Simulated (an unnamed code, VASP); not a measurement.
## Two plane-wave programs on TiTe2

The input INCAR:

```
  ALGO = Normal
  EDIFF = 1E-6
  EDIFFG = -0.01
  ENCUT = 600
  GGA = PS
  IBRION = 2
  ISIF = 3
  ISMEAR = -1
  LASPH = T
  LCHARG = F
  LDAU = T
  LDAUJ = 0 0
  LDAUL = -1 2
  LDAUPRINT = 1
  LDAUTYPE = 2
  LDAUU = 0 7
  LMAXMIX = 4
  LREAL = F
  LWAVE = F
  NELM = 150
  NSW = 60
  PREC = Accurate
  SIGMA = 0.05
```

Contents of KPOINTS:

```
k-points
0
Gamma
  8 8 4
```

POSCAR

```
TiTe2
1.0
    3.7770000000      0.0000000000      0.0000000000
   -1.8885000000      3.2709779501      0.0000000000
    0.0000000000      0.0000000000      6.4980000000
Te Ti
2 1
Direct
    0.3333333333      0.6666666667      0.7372000000
    0.6666666667      0.3333333333      0.2628000000
    0.0000000000      0.0000000000      0.0000000000
```

File input.yaml:

```yaml
crystal:
  lattice:
    - [3.777, 0.0, 0.0]
    - [-1.8885, 3.2709779501, 0.0]
    - [0.0, 0.0, 6.498]
  atoms:
    - { symbol: Te, position: [0.3333333333, 0.6666666667, 0.7372] }
    - { symbol: Te, position: [0.6666666667, 0.3333333333, 0.2628] }
    - { symbol: Ti, position: [0.0, 0.0, 0.0] }
hamiltonian:
  xc: pbesol
  pseudopotentials: { kind: paw }
  hubbard: { sites: [{ species: Ti, l: d, u_eff: 7.0 }] }
kpoints:
  mp_grid: { grid: [8, 8, 4] }
scf:
  occupations: { method: fermi_dirac, width: 0.05 }
output:
  forces: true
  stress: true
relax:
  f_tol: 0.01
  max_steps: 40
  cell: { stress_tol: 0.05 }
```

Alike in both runs: task relaxation of cell and atoms; functional PBEsol; k mesh 8 × 8 × 4; occupations fermi-dirac, width 0.05 eV; no spin polarisation; Hubbard terms Ti d U = 7.0 eV.

```csv
,VASP,unnamed code
version,VASP 6.6.1,unnamed code
potentials or method,"VASP PAW PBE potentials, release 64 (Te, Ti_sv)",unnamed-code PAW
plane-wave cutoff (eV),600,420
valence electrons in the cell,24,44
```

```tsv
	VASP	unnamed code	unnamed code less VASP
relaxed volume (Å³/atom)	28.48	30.23	+1.749
relaxed length of the cell vector where the two differ most in proportion (Å)	3.846	4.002	+0.1559
```

VASP's potentials were made for PBE, not for PBEsol. The programs project onto different local orbitals, so the same U acts differently, and such runs can settle in different states. VASP's potentials hold 24 valence electrons a cell and the unnamed code's 44, so a difference there can come from the potentials and not from the codes.

Spin-orbit coupling is off throughout. Noted on the unnamed code's run: the plane-wave basis is chosen anew once the cell has moved, so the energies of steps on either side of that aren't comparable.

Cost of the runs:

- unnamed code: 20 s of wall time on 2 threads of an Arm Neoverse V1, started by `dft run input.yaml --threads 2 --pin off --max-ram 5120MiB --backend cpu --events-out ev --progress --plain --runs-dir out`.

Each run was timed once on a shared host, so it is rough. The unnamed code's time covers its whole relaxation, of 7 steps. The unnamed code was a development build. These times show the scale of the cost.
